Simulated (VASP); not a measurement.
# In3Se (Pm-3m) in VASP: single point with PBE

Aim: the single point of In3Se with PBE.

Everything below comes from runs of VASP 6.6.1. Logs are shortened: lines on timing, memory, paths and dates and some standing lists are left out, and cuts for length are marked.

### Step 1. The cell of the first run

Symmetry: Pm-3m, No. 221, cubic system. The conventional cell has a = 4.804 Å, b = 4.804 Å, c = 4.804 Å, α = 90.00°, β = 90.00°, γ = 90.00°. Within 4.5 Å of In (site symmetry 4/mmm) lie 8 In at 3.40 Å and 4 Se at 3.40 Å. Within 4.5 Å of Se (site symmetry m-3m) lie 12 In at 3.40 Å.

### Step 2. Single point, PBE

INCAR reads:

```
  ALGO = Normal
  EDIFF = 1E-6
  ENCUT = 500
  GGA = PE
  GGA_COMPAT = F
  ISIF = 2
  ISMEAR = 1
  LASPH = T
  LCHARG = F
  LREAL = F
  LWAVE = F
  NBANDS = 30
  NELM = 120
  PREC = Accurate
  SIGMA = 0.1
```

KPOINTS reads:

```
k-points
0
Gamma
  4 4 4
```

POSCAR reads:

```
In3Se
1.0
    4.8037580000      0.0000000000      0.0000000000
    0.0000000000      4.8037580000      0.0000000000
    0.0000000000      0.0000000000      4.8037580000
In Se
3 1
Direct
    0.0000000000      0.5000000000      0.5000000000
    0.5000000000      0.0000000000      0.5000000000
    0.5000000000      0.5000000000      0.0000000000
    0.0000000000      0.0000000000      0.0000000000
```

Potentials or basis: VASP PAW PBE potentials, release 64 (In_d, Se).

The run is started by

```sh
$ cat potpaw_PBE.64/In_d/POTCAR potpaw_PBE.64/Se/POTCAR > POTCAR
$ mpirun -np 1 vasp_std > vasp.out
```

OUTCAR:

```text
EDIFF = 1E-6
   ENCUT = 500
   GGA = PE
   ISIF = 2
   ISMEAR = 1
   LASPH = T
   LREAL = F
   NELM = 120
   PREC = Accurate

 ion  position               nearest neighbor table
   1  0.000  0.500  0.500-   2 3.40   3 3.40   4 3.40   3 3.40   4 3.40   2 3.40   4 3.40   4 3.40
                             2 3.40   3 3.40   3 3.40   2 3.40
   2  0.500  0.000  0.500-   1 3.40   3 3.40   4 3.40   3 3.40   4 3.40   1 3.40   3 3.40   3 3.40
                             1 3.40   4 3.40   4 3.40   1 3.40
   3  0.500  0.500  0.000-   1 3.40   2 3.40   4 3.40   1 3.40   2 3.40   2 3.40   4 3.40   2 3.40
                             1 3.40   4 3.40   1 3.40   4 3.40
   4  0.000  0.000  0.000-   1 3.40   2 3.40   3 3.40   1 3.40   2 3.40   1 3.40   3 3.40   1 3.40
                             2 3.40   3 3.40   2 3.40   3 3.40

  LATTYP: Found a simple cubic cell.
 ALAT       =     4.8037580000

  Lattice vectors:

 A1 = (   4.8037580000,   0.0000000000,   0.0000000000)
 A2 = (   0.0000000000,   4.8037580000,   0.0000000000)
 A3 = (   0.0000000000,   0.0000000000,   4.8037580000)

Analysis of symmetry for initial positions (statically):
=====================================================================
 Subroutine PRICEL returns:
 Original cell was already a primitive cell.

 Routine SETGRP: Setting up the symmetry group for a
 simple cubic supercell.

 Subroutine GETGRP returns: Found 48 space group operations
 (whereof 48 operations were pure point group operations)
 out of a pool of 48 trial point group operations.

The static configuration has the point symmetry O_h .

Analysis of symmetry for dynamics (positions and initial velocities):
=====================================================================
 Subroutine PRICEL returns:
 Original cell was already a primitive cell.

 Routine SETGRP: Setting up the symmetry group for a
 simple cubic supercell.

 Subroutine GETGRP returns: Found 48 space group operations
 (whereof 48 operations were pure point group operations)
 out of a pool of 48 trial point group operations.

The dynamic configuration has the point symmetry O_h .

 Subroutine INISYM returns: Found 48 space group operations
 (whereof 48 operations are pure point group operations),
 and found     1 'primitive' translations

----------------------------------------------------------------------------------------

                                     Primitive cell

  volume of cell :     110.8520

  direct lattice vectors                    reciprocal lattice vectors
     4.803758000  0.000000000  0.000000000     0.208170353  0.000000000  0.000000000
     0.000000000  4.803758000  0.000000000     0.000000000  0.208170353  0.000000000
     0.000000000  0.000000000  4.803758000     0.000000000  0.000000000  0.208170353

  length of vectors
     4.803758000  4.803758000  4.803758000     0.208170353  0.208170353  0.208170353

  position of ions in fractional coordinates (direct lattice)
     0.000000000  0.500000000  0.500000000
     0.500000000  0.000000000  0.500000000
     0.500000000  0.500000000  0.000000000
     0.000000000  0.000000000  0.000000000

  ion indices of the primitive-cell ions
   primitive index   ion index
                 1           1
                 2           2
                 3           3
                 4           4

----------------------------------------------------------------------------------------

 KPOINTS: k-points

Automatic generation of k-mesh.
 Grid dimensions read from file:
 generate k-points for:    4    4    4

 Generating k-lattice:

  Cartesian coordinates                     Fractional coordinates (reciprocal lattice)
     0.052042588  0.000000000  0.000000000     0.250000000  0.000000000  0.000000000
     0.000000000  0.052042588  0.000000000     0.000000000  0.250000000  0.000000000
     0.000000000  0.000000000  0.052042588     0.000000000  0.000000000  0.250000000

  Length of vectors
     0.052042588  0.052042588  0.052042588

  Shift w.r.t. Gamma in fractional coordinates (k-lattice)
     0.000000000  0.000000000  0.000000000

 Subroutine IBZKPT returns following result:
 ===========================================

 Found     10 irreducible k-points:

 Following reciprocal coordinates:
            Coordinates               Weight
  0.000000  0.000000  0.000000      1.000000
  0.250000  0.000000  0.000000      6.000000
  0.500000  0.000000  0.000000      3.000000
  0.250000  0.250000  0.000000     12.000000
  0.500000  0.250000  0.000000     12.000000
  0.500000  0.500000  0.000000      3.000000
  0.250000  0.250000  0.250000      8.000000
  0.500000  0.250000  0.250000     12.000000
  0.500000  0.500000  0.250000      6.000000
  0.500000  0.500000  0.500000      1.000000
   k-points           NKPTS =     10   k-points in BZ     NKDIM =     10   number of bands    NBANDS=     30
   number of dos      NEDOS =    301   number of ions     NIONS =      4
   total plane-waves  NPLWV =  46656
   dimension x,y,z NGX =    36 NGY =   36 NGZ =   36
   dimension x,y,z NGXF=    72 NGYF=   72 NGZF=   72
   ions per type =               3   1
   NGX,Y,Z   is equivalent  to a cutoff of  12.46, 12.46, 12.46 a.u.
   NGXF,Y,Z  is equivalent  to a cutoff of  24.92, 24.92, 24.92 a.u.
 SYSTEM =  unknown system
   PREC   = accura    normal or accurate (medium, high low for compatibility)
   ISTART =      0    job   : 0-new  1-cont  2-samecut
   ICHARG =      2    charge: 1-file 2-atom 10-const
   ISPIN  =      1    spin polarized calculation?
   LNONCOLLINEAR =      F non collinear calculations
   LSORBIT =      F    spin-orbit coupling
   LASPH  =      T    aspherical Exc in radial PAW
   ENCUT  =  500.0 eV  36.75 Ry    6.06 a.u.   8.76  8.76  8.76*2*pi/ulx,y,z
   NELM   =    120;   NELMIN=  2; NELMDL= -5     # of ELM steps
   EDIFF  = 0.1E-05   stopping-criterion for ELM
   LREAL  =      F    real-space projection
   EDIFFG = 0.1E-04   stopping-criterion for IOM
   NSW    =      0    number of steps for IOM
   IBRION =     -1    ionic relax: 0-MD 1-quasi-New 2-CG
   NFREE  =      0    steps in history (QN), initial steepest desc. (CG)
   ISIF   =      2    stress and relaxation
   ISYM   =      2    0-nonsym 1-usesym 2-fastsym
   POTIM  = 0.5000    time-step for ionic-motion
   TEBEG  =    0.0;   TEEND  =   0.0 temperature during run
   PSTRESS=    0.0 pullay stress
   NELECT =      45.0000    total number of electrons
   NUPDOWN=      -1.0000    fix difference up-down
   EMIN   =  10.00;   EMAX   =-10.00  energy-range for DOS
   EFERMI =   0.00;   METHOD = LEGACY
   ISMEAR =     1;   SIGMA  =   0.10  broadening in eV -4-tet -1-fermi 0-gaus
   EFERMI_NEDOS =   21; number of points for ismear=-14 and -15
   IALGO  =     38    algorithm
   IMIX   =      4    mixing-type and parameters
     AMIX     =   0.40;   BMIX     =  1.00
     AMIX_MAG =   1.60;   BMIX_MAG =  1.00
  volume/ion in A,a.u.               =      27.71       187.02
  Fermi-wavevector in a.u.,A,eV,Ry     =   1.212173  2.290675 19.991897  1.469363
  Thomas-Fermi vector in A             =   2.347665
   LORBIT       =      0    0 simple, 1 ext, 2 COOP (PROOUT), +10 PAW based schemes
   GGA     = PE    functional components
   LHFCALC =     F    Hartree Fock is set to
   AEXX    =    0.0000 exact exchange contribution
   IVDW    =     0    specifies the selected vdW correction
   LEPSILON=     F    determine dielectric tensor
   LRPA    =     F    only Hartree local field effects (RPA)
 non-spin polarized calculation
 Methfessel and Paxton  Order N= 1 SIGMA  =   0.10
  energy-cutoff  :      500.00
  volume of cell :      110.85
 maximum number of plane-waves:      2832
 NGX is ok and might be reduce to    36

 number of electron      45.0000024 magnetization

 Free energy of the ion-electron system (eV)
  ---------------------------------------------------
  ext. energy  EPLUGINS =         0.00000000
  ---------------------------------------------------
  free energy    TOTEN  =       -11.64106549 eV

  energy without entropy =      -11.63733166  energy(sigma->0) =      -11.63982088

 E-fermi :   6.0110     XC(G=0):  -9.7370

 val. band max:        5.9926921596   @ k =   0.5000   0.2500   0.2500
 cond. band min:       6.3248024282   @ k =   0.2500   0.2500   0.0000
 fundamental gap:      0.3321102686
 Fermi energy:         6.0109669676

 k-point     1 :       0.0000    0.0000    0.0000
  band No.  band energies     occupation
      1      -8.8408      2.00000
      2      -8.8394      2.00000
      3      -8.8394      2.00000
      4      -8.8394      2.00000
      5      -8.7226      2.00000
      6      -8.7226      2.00000
[... 22 lines left out ...]
     29      11.2301      0.00000
     30      12.8278      0.00000

 k-point     2 :       0.2500    0.0000    0.0000
  band No.  band energies     occupation
      1      -8.8309      2.00000
      2      -8.7928      2.00000
      3      -8.7860      2.00000
      4      -8.7860      2.00000
      5      -8.7165      2.00000
      6      -8.6891      2.00000
[... 22 lines left out ...]
     29      12.4867      0.00000
     30      12.5401      0.00000

 k-point     3 :       0.5000    0.0000    0.0000
  band No.  band energies     occupation
      1      -8.8218      2.00000
      2      -8.7283      2.00000
      3      -8.6960      2.00000
      4      -8.6737      2.00000
      5      -8.6737      2.00000
      6      -8.6377      2.00000
[... 22 lines left out ...]
     29      10.2317      0.00000
     30      11.7805      0.00000

 k-point     4 :       0.2500    0.2500    0.0000
  band No.  band energies     occupation
      1      -8.7934      2.00000
      2      -8.7835      2.00000
      3      -8.7628      2.00000
      4      -8.7351      2.00000
      5      -8.7003      2.00000
      6      -8.6620      2.00000
[... 154 lines left out ...]
     29      11.8215      0.00000
     30      12.0729      0.00000

 k-point     9 :       0.5000    0.5000    0.2500
  band No.  band energies     occupation
      1      -8.7820      2.00000
      2      -8.7385      2.00000
      3      -8.7385      2.00000
      4      -8.7269      2.00000
      5      -8.7022      2.00000
      6      -8.7022      2.00000
[... 22 lines left out ...]
     29      12.0531      0.00000
     30      13.6500      0.00000

 k-point    10 :       0.5000    0.5000    0.5000
  band No.  band energies     occupation
      1      -8.8361      2.00000
      2      -8.7500      2.00000
      3      -8.7500      2.00000
      4      -8.7500      2.00000
      5      -8.7261      2.00000
      6      -8.7261      2.00000
[... 22 lines left out ...]
     29      13.9141      0.00000
     30      14.2749      0.00000

------------------------ aborting loop because EDIFF is reached ----------------------------------------

  FORCE on cell =-STRESS in cart. coord.  units (eV):
  Direction    XX          YY          ZZ          XY          YZ          ZX
  --------------------------------------------------------------------------------------
  -------------------------------------------------------------------------------------
  Total       -0.1179666     -0.1179666     -0.1179666      0.0000000     -0.0000000      0.0000000
  in kB       -1.7050069     -1.7050069     -1.7050069      0.0000000     -0.0000000      0.0000000
  external PRESSURE =      -1.7050069 kB  Pullay stress =       0.0000000 kB

 VOLUME and BASIS-vectors are now :
 -----------------------------------------------------------------------------
  energy-cutoff  :      500.00
  volume of cell :      110.85
      direct lattice vectors                 reciprocal lattice vectors
     4.803758000  0.000000000  0.000000000     0.208170353  0.000000000  0.000000000
     0.000000000  4.803758000  0.000000000     0.000000000  0.208170353  0.000000000
     0.000000000  0.000000000  4.803758000     0.000000000  0.000000000  0.208170353

 POSITION                                       TOTAL-FORCE (eV/Angst)
 -----------------------------------------------------------------------------------
      0.00000      2.40188      2.40188         0.000000      0.000000      0.000000
      2.40188      0.00000      2.40188         0.000000      0.000000      0.000000
      2.40188      2.40188      0.00000         0.000000      0.000000      0.000000
      0.00000      0.00000      0.00000         0.000000      0.000000      0.000000
 -----------------------------------------------------------------------------------
    total drift:                                0.000000      0.000000      0.000000

  FREE ENERGIE OF THE ION-ELECTRON SYSTEM (eV)
  ---------------------------------------------------
  free  energy   TOTEN  =       -11.6410654894 eV

  energy  without entropy=      -11.6373316619  energy(sigma->0) =      -11.63982088
```

Run time: 17 s. Hardware: 1 thread of Intel Xeon 8481C, shared host; peak memory 0.2 GiB.

Results:

```
Free energy            : -11.6411 eV
Pressure               : -0.2 GPa
Band gap on the k mesh : zero (an odd number of electrons rules out a gap without spin polarisation)
```

Levels at points of the mesh, in eV from the Fermi level:
| k point | band 21 | band 22 | band 23 | band 24 | band 25 | band 26 |
| --- | --- | --- | --- | --- | --- | --- |
| (0.00, 0.00, 0.00) | -2.28 | -2.28 | 1.09 | 1.09 | 1.09 | 4.14 |
| (0.50, 0.00, 0.00) | -1.74 | -1.07 | -0.15 | -0.15 | 1.36 | 3.64 |
| (0.50, 0.50, 0.00) | -0.88 | -0.74 | -0.74 | 1.32 | 1.73 | 1.73 |
| (0.50, 0.50, 0.50) | -4.18 | -4.18 | -3.25 | 2.97 | 2.97 | 2.97 |

Caveat: spin-orbit coupling is left out, which moves the levels of the heavy elements.

The gap in the log of VASP goes by the Fermi energy; the results here count the filled bands.